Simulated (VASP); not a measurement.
A run of VASP 6.6.1:

Contents of INCAR:

```
PREC = Accurate
ENCUT = 500
EDIFF = 1E-6
ISMEAR = 0
SIGMA = 0.1
LREAL = False
LASPH = True
NELM = 120
ALGO = Normal
ISIF = 2
LWAVE = False
LCHARG = True
GGA = PS
LELF = True
LVHAR = True
NBANDS = 9
GGA_COMPAT = False
```

The input KPOINTS:

```
regular mesh
0
Gamma
  20 20 20
```

POSCAR

```
Se
1.0
   -1.4890226182      1.4890226182      1.4890226182
    1.4890226182     -1.4890226182      1.4890226182
    1.4890226182      1.4890226182     -1.4890226182
Se
1
Direct
    0.0000000000      0.0000000000      0.0000000000
```

Potentials or basis: VASP PAW PBE potentials, release 64 (Se).

Command:

```bash
$ cat potpaw_PBE.64/Se/POTCAR > POTCAR
$ mpirun -np 1 vasp_std > vasp.out
```

Hardware: 1 thread of Intel Xeon 8481C (shared host).

Q: How long does it take, and how much memory?

A: It took 19 s on 1 thread of Intel Xeon 8481C, with other jobs on the host, peak memory 0.14 GiB. Counts: scf iterations 10, k points 256.
